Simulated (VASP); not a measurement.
LaFeAsO:

```
CELL_PARAMETERS angstrom
4.03533 0.00000 0.00000
0.00000 4.03533 0.00000
0.00000 0.00000 8.74090
ATOMIC_POSITIONS crystal
La 0.00000 0.50000 0.85846
La 0.50000 0.00000 0.14154
As 0.00000 0.50000 0.34880
As 0.50000 0.00000 0.65120
Fe 0.50000 0.50000 0.50000
Fe 0.00000 0.00000 0.50000
O 0.50000 0.50000 0.00000
O 0.00000 0.00000 0.00000
```

Base run:

| Quantity | Value |
| --- | --- |
| Program | VASP 6.6.1 |
| Functional | PBEsol |
| Potentials or basis | VASP PAW PBE potentials, release 64 (La, As, Fe, O) |
| Cutoff | 520 eV |
| k mesh | 7 × 7 × 3 |
| Occupations | fermi-dirac, width 0.05 eV |
| Spin | no spin polarisation |

Its results: band gap on the k mesh zero (bands 30 and 31 overlap by 0.35 eV); pressure -8.1 GPa; largest force 1.497 eV/Å.

Task: The run is repeated on the same cell with these changes: spin from no spin polarisation to collinear spin, antiferromagnetic start; further incar settings from ALGO = Normal; EDIFF = 1e-07; NBANDS = 40 to ALGO = Normal; EDIFF = 1e-07; NBANDS = 44. What comes out?

Result: Band gap on the k mesh zero (filled and empty bands overlap); pressure -5.3 GPa; net moment 0.00 μB per cell; site moments La +0.00; As +0.00; Fe +1.85, -1.85; O -0.00, +0.00 μB; largest force 0.778 eV/Å.

Caveats: the cell stands under tension; the PAW data sets were made with another functional, which shifts forces and pressure a little; spin-orbit coupling is left out, which moves the levels of the heavy elements.

Run times: of two timed runs behind this (PBEsol single point; inputs of 8 atoms), the shorter needed 2.4 min of wall time and the longer 5.2 min, on one MPI rank of Intel Xeon 6975P-C (Granite Rapids). Launch command: `mpirun -np 1 vasp_std > vasp.out`. The hosts were shared with other jobs.
